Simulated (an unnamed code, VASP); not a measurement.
One calculation of In, two programs

```
CELL_PARAMETERS angstrom
-1.62615 1.62615 2.47395
1.62615 -1.62615 2.47395
1.62615 1.62615 -2.47395
ATOMIC_POSITIONS crystal
In 0.00000 0.00000 0.00000
```

Alike in both runs: task single point; functional PBEsol; k mesh 22 × 22 × 22; occupations gaussian, width 0.15 eV; no spin polarisation.

|  | VASP | unnamed code |
| --- | --- | --- |
| version | VASP 6.6.1 | unnamed code |
| potentials or method | VASP PAW PBE potentials, release 64 (In_d) | scalar-relativistic, plane waves, PAW |
| plane-wave cutoff (eV) | 520 | 420 |
| valence electrons in the cell | 13 | 13 |

```tsv
	VASP	unnamed code	unnamed code less VASP
gap on the k mesh at the Fermi level (eV)	none	none	-
pressure (GPa)	-1.0	-1.0	+0.04
```

VASP's potentials were made for PBE, not for PBEsol. A gap of «none» marks a metal or a gap that the smearing closes. The functional is the same, so the differences come from potentials, cutoffs and numerics.

Time and hardware:

- unnamed code: 9.2 s of wall time on 1 thread of an Intel Xeon Platinum 8488C (Sapphire Rapids), started by `dft run input.yaml --threads 1 --pin off --max-ram 2560MiB --backend cpu --events-out ev --progress --plain --runs-dir out`.

Each time is that of a single run on a shared host, so it is rough. A time includes anything else that the run computed. The unnamed code was a development build. These times show the scale of the cost.
